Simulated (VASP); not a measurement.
# AlAs in VASP: a series of runs

AlAs is run at these levels: PBE+D3(BJ); tasks: single point.

Everything below comes from runs of VASP 6.6.1. Logs are shortened: lines on timing, memory, paths and dates and some standing lists are left out, and cuts for length are marked.

**1. The cell of the first run**

The cell holds a slab with vacuum, 4 atoms: a = 4.038 Å, b = 4.038 Å, c = 18.417 Å, α = 90.00°, β = 90.00°, γ = 120.00°.

**2. Single point, PBE+D3(BJ)**

Input file INCAR:

```
PREC     = Accurate       # precision mode
ENCUT    = 400            # plane-wave cutoff, eV
EDIFF    = 1E-6           # SCF threshold, eV
ISMEAR   = 0              # smearing method
SIGMA    = 0.05           # smearing width, eV
LREAL    = F              # projectors in reciprocal space
LASPH    = T              # aspherical terms in the spheres
NELM     = 120            # most SCF steps
ALGO     = Normal         # electronic algorithm
ISIF     = 2              # what is computed and relaxed
LWAVE    = F              # write WAVECAR
LCHARG   = F              # write CHGCAR
LDIPOL   = T            
IDIPOL   = 3            
DIPOL    = 0.5 0.5 0.391
GGA      = PE             # functional
IVDW     = 12             # dispersion correction
NBANDS   = 16             # bands
GGA_COMPAT= F            
NELMDL   = -8
```

Input file KPOINTS:

```
regular mesh
0
Gamma
  9 9 1
```

Input file POSCAR:

```
AlAs
1.0
    4.0381638309      0.0000000000      0.0000000000
   -2.0190819154      3.4971524622      0.0000000000
    0.0000000000      0.0000000000     18.4172773539
Al As
2 2
Direct
    0.3333333333      0.6666666667      0.2692384212
    0.0000000000      1.0000000000      0.5368479371
    0.6666666667      0.3333333333      0.2443357894
    0.3333333333      0.6666666667      0.5119453053
```

Potentials or basis: VASP PAW PBE potentials, release 64 (Al, As).

On the command line:

```bash
$ cat potpaw_PBE.64/Al/POTCAR potpaw_PBE.64/As/POTCAR > POTCAR
$ mpirun -np 1 vasp_std > vasp.out
```

OUTCAR:

```text
PREC = Accurate
   ENCUT = 400
   EDIFF = 1E-6
   ISMEAR = 0
   LREAL = F
   LASPH = T
   NELM = 120
   ISIF = 2
   GGA = PE
   IVDW = 12
   NELMDL = -8
 IVDW          = 12

 ion  position               nearest neighbor table
   1  0.333  0.667  0.269-   3 2.38   3 2.38   3 2.38
   2  0.000  0.000  0.537-   4 2.38   4 2.38   4 2.38
   3  0.667  0.333  0.244-   1 2.38   1 2.38   1 2.38
   4  0.333  0.667  0.512-   2 2.38   2 2.38   2 2.38

  LATTYP: Found a hexagonal cell.
 ALAT       =     4.0381638309
 C/A-ratio  =     4.5608048918

  Lattice vectors:

 A1 = (   4.0381638309,   0.0000000000,   0.0000000000)
 A2 = (  -2.0190819154,   3.4971524622,   0.0000000000)
 A3 = (   0.0000000000,   0.0000000000,  18.4172773539)

Analysis of symmetry for initial positions (statically):
=====================================================================
 Subroutine PRICEL returns:
 Original cell was already a primitive cell.

 Routine SETGRP: Setting up the symmetry group for a
 hexagonal supercell.

 Subroutine GETGRP returns: Found  6 space group operations
 (whereof  6 operations were pure point group operations)
 out of a pool of 24 trial point group operations.

The static configuration has the point symmetry C_3v.

Analysis of symmetry for dynamics (positions and initial velocities):
=====================================================================
 Subroutine PRICEL returns:
 Original cell was already a primitive cell.

 Routine SETGRP: Setting up the symmetry group for a
 hexagonal supercell.

 Subroutine GETGRP returns: Found  6 space group operations
 (whereof  6 operations were pure point group operations)
 out of a pool of 24 trial point group operations.

The dynamic configuration has the point symmetry C_3v.

 Subroutine INISYM returns: Found  6 space group operations
 (whereof  6 operations are pure point group operations),
 and found     1 'primitive' translations

----------------------------------------------------------------------------------------

                                     Primitive cell

  volume of cell :     260.0902

  direct lattice vectors                    reciprocal lattice vectors
     4.038163831  0.000000000  0.000000000     0.247637303  0.142973464  0.000000000
    -2.019081915  3.497152462  0.000000000     0.000000000  0.285946927  0.000000000
     0.000000000  0.000000000 18.417277354     0.000000000  0.000000000  0.054296842

  length of vectors
     4.038163831  4.038163831 18.417277354     0.285946927  0.285946927  0.054296842

  position of ions in fractional coordinates (direct lattice)
     0.333333333  0.666666667  0.269238421
     0.000000000  0.000000000  0.536847937
     0.666666667  0.333333333  0.244335789
     0.333333333  0.666666667  0.511945305

  ion indices of the primitive-cell ions
   primitive index   ion index
                 1           1
                 2           2
                 3           3
                 4           4

----------------------------------------------------------------------------------------

 KPOINTS: regular mesh

Automatic generation of k-mesh.
 Grid dimensions read from file:
 generate k-points for:    9    9    1

 Generating k-lattice:

  Cartesian coordinates                     Fractional coordinates (reciprocal lattice)
     0.027515256  0.015885940  0.000000000     0.111111111  0.000000000  0.000000000
     0.000000000  0.031771881  0.000000000     0.000000000  0.111111111  0.000000000
     0.000000000  0.000000000  0.054296842     0.000000000  0.000000000  1.000000000

  Length of vectors
     0.031771881  0.031771881  0.054296842

  Shift w.r.t. Gamma in fractional coordinates (k-lattice)
     0.000000000  0.000000000  0.000000000

 Subroutine IBZKPT returns following result:
 ===========================================

 Found     12 irreducible k-points:

 Following reciprocal coordinates:
            Coordinates               Weight
  0.000000  0.000000  0.000000      1.000000
  0.111111 -0.000000  0.000000      6.000000
  0.222222 -0.000000  0.000000      6.000000
  0.333333  0.000000  0.000000      6.000000
  0.444444 -0.000000  0.000000      6.000000
  0.111111  0.111111  0.000000      6.000000
  0.222222  0.111111  0.000000     12.000000
  0.333333  0.111111  0.000000     12.000000
  0.444444  0.111111  0.000000      6.000000
  0.222222  0.222222  0.000000      6.000000
  0.333333  0.222222  0.000000     12.000000
  0.333333  0.333333  0.000000      2.000000
   k-points           NKPTS =     12   k-points in BZ     NKDIM =     12   number of bands    NBANDS=     16
   number of dos      NEDOS =    301   number of ions     NIONS =      4
   total plane-waves  NPLWV =  94080
   dimension x,y,z NGX =    28 NGY =   28 NGZ =  120
   dimension x,y,z NGXF=    56 NGYF=   56 NGZF=  240
   ions per type =               2   2
   NGX,Y,Z   is equivalent  to a cutoff of  11.53, 11.53, 10.83 a.u.
   NGXF,Y,Z  is equivalent  to a cutoff of  23.05, 23.05, 21.66 a.u.
 SYSTEM =  unknown system
   PREC   = accura    normal or accurate (medium, high low for compatibility)
   ISTART =      0    job   : 0-new  1-cont  2-samecut
   ICHARG =      2    charge: 1-file 2-atom 10-const
   ISPIN  =      1    spin polarized calculation?
   LNONCOLLINEAR =      F non collinear calculations
   LSORBIT =      F    spin-orbit coupling
   LASPH  =      T    aspherical Exc in radial PAW
   ENCUT  =  400.0 eV  29.40 Ry    5.42 a.u.   6.59  6.59 30.03*2*pi/ulx,y,z
   NELM   =    120;   NELMIN=  2; NELMDL= -8     # of ELM steps
   EDIFF  = 0.1E-05   stopping-criterion for ELM
   LREAL  =      F    real-space projection
   EDIFFG = 0.1E-04   stopping-criterion for IOM
   NSW    =      0    number of steps for IOM
   IBRION =     -1    ionic relax: 0-MD 1-quasi-New 2-CG
   NFREE  =      0    steps in history (QN), initial steepest desc. (CG)
   ISIF   =      2    stress and relaxation
   ISYM   =      2    0-nonsym 1-usesym 2-fastsym
   POTIM  = 0.5000    time-step for ionic-motion
   TEBEG  =    0.0;   TEEND  =   0.0 temperature during run
   PSTRESS=    0.0 pullay stress
   NELECT =      16.0000    total number of electrons
   NUPDOWN=      -1.0000    fix difference up-down
   EMIN   =  10.00;   EMAX   =-10.00  energy-range for DOS
   EFERMI =   0.00;   METHOD = LEGACY
   ISMEAR =     0;   SIGMA  =   0.05  broadening in eV -4-tet -1-fermi 0-gaus
   EFERMI_NEDOS =   21; number of points for ismear=-14 and -15
   IALGO  =     38    algorithm
   IMIX   =      4    mixing-type and parameters
     AMIX     =   0.40;   BMIX     =  1.00
     AMIX_MAG =   1.60;   BMIX_MAG =  1.00
  volume/ion in A,a.u.               =      65.02       438.79
  Fermi-wavevector in a.u.,A,eV,Ry     =   0.646259  1.221253  5.682489  0.417651
  Thomas-Fermi vector in A             =   1.714184
   LORBIT       =      0    0 simple, 1 ext, 2 COOP (PROOUT), +10 PAW based schemes
   GGA     = PE    functional components
   LHFCALC =     F    Hartree Fock is set to
   AEXX    =    0.0000 exact exchange contribution
   IVDW    =    12    specifies the selected vdW correction
   LEPSILON=     F    determine dielectric tensor
   LRPA    =     F    only Hartree local field effects (RPA)
 non-spin polarized calculation
 Gauss-broadening in eV      SIGMA  =   0.05
  energy-cutoff  :      400.00
  volume of cell :      260.09
 maximum number of plane-waves:      4789
 NGX is ok and might be reduce to    28
   NGX = 13   NGY = 13   NGZ = 61

 number of electron      16.0000000 magnetization

 dipolmoment           0.000000      0.000000     -0.137243 electrons x Angstroem

 Free energy of the ion-electron system (eV)
  ---------------------------------------------------
  ext. energy  EPLUGINS =         0.00000000
  ---------------------------------------------------
  free energy    TOTEN  =       -16.78554839 eV

  energy without entropy =      -16.78554839  energy(sigma->0) =      -16.78554839

 E-fermi :  -1.3641     XC(G=0):  -4.1945

 val. band max:       -1.6084957173   @ k =   0.3333   0.3333   0.0000
 cond. band min:      -0.7227239842   @ k =   0.0000   0.0000   0.0000
 fundamental gap:      0.8857717331
 Fermi energy:        -1.3641433032

 k-point     1 :       0.0000    0.0000    0.0000
  band No.  band energies     occupation
      1     -13.4112      2.00000
      2     -12.4772      2.00000
      3      -4.6726      2.00000
      4      -3.6167      2.00000
      5      -3.0638      2.00000
      6      -3.0638      2.00000
[... 8 lines left out ...]
     15       3.0231      0.00000
     16       3.1734      0.00000

 k-point     2 :       0.1111   -0.0000    0.0000
  band No.  band energies     occupation
      1     -13.3122      2.00000
      2     -12.3781      2.00000
      3      -4.6430      2.00000
      4      -3.9347      2.00000
      5      -3.5562      2.00000
      6      -3.2358      2.00000
[... 8 lines left out ...]
     15       3.0226      0.00000
     16       3.1972      0.00000

 k-point     3 :       0.2222   -0.0000    0.0000
  band No.  band energies     occupation
      1     -13.0344      2.00000
      2     -12.1000      2.00000
      3      -5.5625      2.00000
      4      -4.6494      2.00000
      5      -4.0324      2.00000
      6      -3.6025      2.00000
[... 8 lines left out ...]
     15       3.7786      0.00000
     16       3.8085      0.00000
[... 134 lines left out ...]
 k-point    11 :       0.3333    0.2222    0.0000
  band No.  band energies     occupation
      1     -12.2050      2.00000
      2     -11.2692      2.00000
      3      -7.4266      2.00000
      4      -6.4986      2.00000
      5      -5.3615      2.00000
      6      -4.4331      2.00000
[... 8 lines left out ...]
     15       4.2077      0.00000
     16       4.7472      0.00000

 k-point    12 :       0.3333    0.3333    0.0000
  band No.  band energies     occupation
      1     -12.1118      2.00000
      2     -11.1758      2.00000
      3      -7.4535      2.00000
      4      -6.5253      2.00000
      5      -5.7402      2.00000
      6      -4.8125      2.00000
[... 8 lines left out ...]
     15       4.5757      0.00000
     16       4.8825      0.00000

------------------------ aborting loop because EDIFF is reached ----------------------------------------

 vacuum level on the upper side and lower side of the slab       (xc-potential included)        -1.022         0.653

 Edisp (eV)   -0.63931

 E8    (eV) :    -0.2846

  FORCE on cell =-STRESS in cart. coord.  units (eV):
  Direction    XX          YY          ZZ          XY          YZ          ZX
  --------------------------------------------------------------------------------------
  -------------------------------------------------------------------------------------
  Total       0.09198     0.09198    -0.63456     0.00000    -0.00000     0.00000
  in kB       0.56662     0.56662    -3.90896     0.00000    -0.00000     0.00000
  external pressure =       -0.93 kB  Pullay stress =        0.00 kB

 VOLUME and BASIS-vectors are now :
 -----------------------------------------------------------------------------
  energy-cutoff  :      400.00
  volume of cell :      260.09
      direct lattice vectors                 reciprocal lattice vectors
     4.038163831  0.000000000  0.000000000     0.247637303  0.142973464  0.000000000
    -2.019081915  3.497152462  0.000000000     0.000000000  0.285946927  0.000000000
     0.000000000  0.000000000 18.417277354     0.000000000  0.000000000  0.054296842

 POSITION                                       TOTAL-FORCE (eV/Angst)
 -----------------------------------------------------------------------------------
     -0.00000      2.33143      4.95864        -0.000000      0.000000      0.103408
      0.00000      0.00000      9.88728        -0.000000      0.000000     -0.039927
      2.01908      1.16572      4.50000        -0.000000      0.000000      0.027087
     -0.00000      2.33143      9.42864         0.000000     -0.000000     -0.090567
 -----------------------------------------------------------------------------------
    total drift:                                0.000000     -0.000000     -0.000013

  FREE ENERGIE OF THE ION-ELECTRON SYSTEM (eV)
  ---------------------------------------------------
  free  energy   TOTEN  =       -17.4248630306 eV

  energy  without entropy=      -17.4248630306  energy(sigma->0) =      -17.42486303

 vacuum level on the upper side and lower side of the slab         2.136         3.928
```

It took 27 s on 1 thread of Intel Xeon 6975P-C (Granite Rapids), shared host; peak memory 0.29 GiB.

Results:

```yaml
Free_energy: -17.4249 eV
Largest_force: 0.103 eV/Å
Band_gap_on_the_k_mesh: 0.89 eV (least direct gap 1.22 eV)
Dispersion_energy_per_atom: -0.160 eV
```

Forces on the atoms (eV/Å):
```
Al   0.000  0.000  0.103
Al   0.000  0.000 -0.040
As   0.000  0.000  0.027
As   0.000  0.000 -0.091
```

**3. Single point, PBE+D3(BJ) (layers slid over each other)**

Input file INCAR:

```
ALGO     = Normal         # electronic algorithm
DIPOL    = 0.5 0.5 0.358
EDIFF    = 1E-6           # SCF threshold, eV
ENCUT    = 400            # plane-wave cutoff, eV
GGA      = PE             # functional
GGA_COMPAT= F            
IDIPOL   = 3            
ISIF     = 2              # what is computed and relaxed
ISMEAR   = 0              # smearing method
IVDW     = 12             # dispersion correction
LASPH    = T              # aspherical terms in the spheres
LCHARG   = F              # write CHGCAR
LDIPOL   = T            
LREAL    = F              # projectors in reciprocal space
LWAVE    = F              # write WAVECAR
NBANDS   = 16             # bands
NELM     = 120            # most SCF steps
NELMDL   = -8           
PREC     = Accurate       # precision mode
SIGMA    = 0.05           # smearing width, eV
```

Input file KPOINTS:

```
k-points
0
Gamma
  9 9 1
```

Input file POSCAR:

```
AlAs
1.0
    4.0381638309      0.0000000000      0.0000000000
   -2.0190819154      3.4971524622      0.0000000000
    0.0000000000      0.0000000000     18.4172773539
Al As
2 2
Direct
    0.3333333333      0.6666666667      0.2692384212
    0.6666666667      0.3333333333      0.4716917266
    0.6666666667      0.3333333333      0.2443357894
    1.0000000000      0.0000000000      0.4467890948
```

Potentials or basis: VASP PAW PBE potentials, release 64 (Al, As).

On the command line:

```bash
$ cat potpaw_PBE.64/Al/POTCAR potpaw_PBE.64/As/POTCAR > POTCAR
$ mpirun -np 1 vasp_std > vasp.out
```

Wall time 29 s (1 thread of Intel Xeon 6975P-C (Granite Rapids), shared host); peak memory 0.29 GiB.

The run converged. Its results:

- Free energy: -17.5784 eV
- Largest force: 0.142 eV/Å
- Band gap on the k mesh: 1.32 eV (least direct gap 1.50 eV)
- Dispersion energy per atom: -0.195 eV

Forces in eV/Å, atoms in the order of the input:
```
Al   0.000  0.000  0.142
Al   0.000  0.000 -0.082
As   0.000  0.000 -0.033
As   0.000  0.000 -0.027
```

Levels at points of the mesh, in eV from the valence-band top:
```tsv
k point	band 4	band 5	band 6	band 7	band 8	band 9	band 10	band 11	band 12	band 13
(0.00, 0.00, 0.00)	-1.35	-0.96	-0.96	-0.37	-0.37	1.47	2.12	3.43	4.28	4.28
```

Caveat: the cell differs from its parent crystal (layers slid over each other).

**4. Single point, PBE+D3(BJ) (layers slid over each other)**

Input file INCAR:

```
SYSTEM = AlAs
PREC = Accurate
ENCUT = 400
EDIFF = 1E-6
ISMEAR = 0
SIGMA = 0.05
LREAL = .False.
LASPH = .True.
NELM = 120
ALGO = Normal
ISIF = 2
LWAVE = .False.
LCHARG = .False.
LDIPOL = .True.
IDIPOL = 3
DIPOL = 0.5 0.5 0.372
GGA = PE
IVDW = 12
NBANDS = 16
GGA_COMPAT = .False.
NELMDL = -8
```

Input file KPOINTS:

```
regular mesh
0
Gamma
  9 9 1
  0 0 0
```

Input file POSCAR:

```
AlAs
1.0
    4.0381638309      0.0000000000      0.0000000000
   -2.0190819154      3.4971524622      0.0000000000
    0.0000000000      0.0000000000     18.4172773539
Al As
2 2
Direct
    0.3333333333      0.6666666667      0.2692384212
    0.6666666667      0.3333333333      0.4999260845
    0.6666666667      0.3333333333      0.2443357894
    1.0000000000      0.0000000000      0.4750234526
```

Potentials or basis: VASP PAW PBE potentials, release 64 (Al, As).

On the command line:

```bash
$ cat potpaw_PBE.64/Al/POTCAR potpaw_PBE.64/As/POTCAR > POTCAR
$ mpirun -np 1 vasp_std > vasp.out
```

OUTCAR:

```text
SYSTEM = AlAs
   PREC = Accurate
   ENCUT = 400
   EDIFF = 1E-6
   ISMEAR = 0
   LREAL = .False.
   LASPH = .True.
   NELM = 120
   ISIF = 2
   GGA = PE
   IVDW = 12
   NELMDL = -8
 IVDW          = 12

 ion  position               nearest neighbor table
   1  0.333  0.667  0.269-   3 2.38   3 2.38   3 2.38
   2  0.667  0.333  0.500-   4 2.38   4 2.38   4 2.38
   3  0.667  0.333  0.244-   1 2.38   1 2.38   1 2.38
   4  0.000  0.000  0.475-   2 2.38   2 2.38   2 2.38

[... 422 lines left out ...]
  Direction    XX          YY          ZZ          XY          YZ          ZX
  --------------------------------------------------------------------------------------
  -------------------------------------------------------------------------------------
  Total       0.02033     0.02033    -0.65213     0.00000     0.00000     0.00000
  in kB       0.12523     0.12523    -4.01717     0.00000     0.00000     0.00000
  external pressure =       -1.26 kB  Pullay stress =        0.00 kB

 VOLUME and BASIS-vectors are now :
 -----------------------------------------------------------------------------
  energy-cutoff  :      400.00
  volume of cell :      260.09
      direct lattice vectors                 reciprocal lattice vectors
     4.038163831  0.000000000  0.000000000     0.247637303  0.142973464  0.000000000
    -2.019081915  3.497152462  0.000000000     0.000000000  0.285946927  0.000000000
     0.000000000  0.000000000 18.417277354     0.000000000  0.000000000  0.054296842

 POSITION                                       TOTAL-FORCE (eV/Angst)
 -----------------------------------------------------------------------------------
     -0.00000      2.33143      4.95864         0.000000      0.000000      0.123130
      2.01908      1.16572      9.20728        -0.000000     -0.000000     -0.072235
      2.01908      1.16572      4.50000        -0.000000     -0.000000      0.031529
      0.00000      0.00000      8.74864         0.000000      0.000000     -0.082424
 -----------------------------------------------------------------------------------
    total drift:                                0.000000     -0.000000      0.000117

  FREE ENERGIE OF THE ION-ELECTRON SYSTEM (eV)
  ---------------------------------------------------
  free  energy   TOTEN  =       -17.5035348724 eV

  energy  without entropy=      -17.5035348724  energy(sigma->0) =      -17.50353487

 vacuum level on the upper side and lower side of the slab         2.365         3.847
```

stdout:

```text
POSCAR found type information on POSCAR AlAs
 POSCAR found :  2 types and       4 ions
 scaLAPACK will be used
 LDA part: xc-table for (Slater+PW92), standard interpolation
 POSCAR, INCAR and KPOINTS ok, starting setup
 FFT: planning ... GRIDC
 FFT: planning ... GRID_SOFT
 FFT: planning ... GRID
 WAVECAR not read
 entering main loop
```

It took 29 s on 1 thread of Intel Xeon 6975P-C (Granite Rapids), shared host; peak memory 0.29 GiB.

Results:

* Free energy: -17.5035 eV
* Largest force: 0.123 eV/Å
* Band gap on the k mesh: 1.21 eV (least direct gap 1.59 eV)
* Dispersion energy per atom: -0.178 eV

Forces in eV/Å, atoms in the order of the input:
```
Al   0.000  0.000  0.123
Al   0.000  0.000 -0.072
As   0.000  0.000  0.032
As   0.000  0.000 -0.082
```

Caveat: the cell differs from its parent crystal (layers slid over each other).

**5. The runs side by side**

| cell | gap on the mesh (eV) | largest force (eV/Å) |
| --- | --- | --- |
| as given, atomic positions A | 0.89 | 0.10 |
| as given, atomic positions B | 1.32 | 0.14 |
| as given, atomic positions C | 1.21 | 0.12 |

Alike in all rows: task single point; level PBE+D3(BJ); potentials or basis VASP PAW PBE potentials, release 64 (Al, As); no spin polarisation; k mesh 9 × 9 × 1; cutoff (eV) 400; smearing gaussian 0.05 eV.

Total energies depend on the potentials used, so only differences within one code and one set of settings carry meaning.
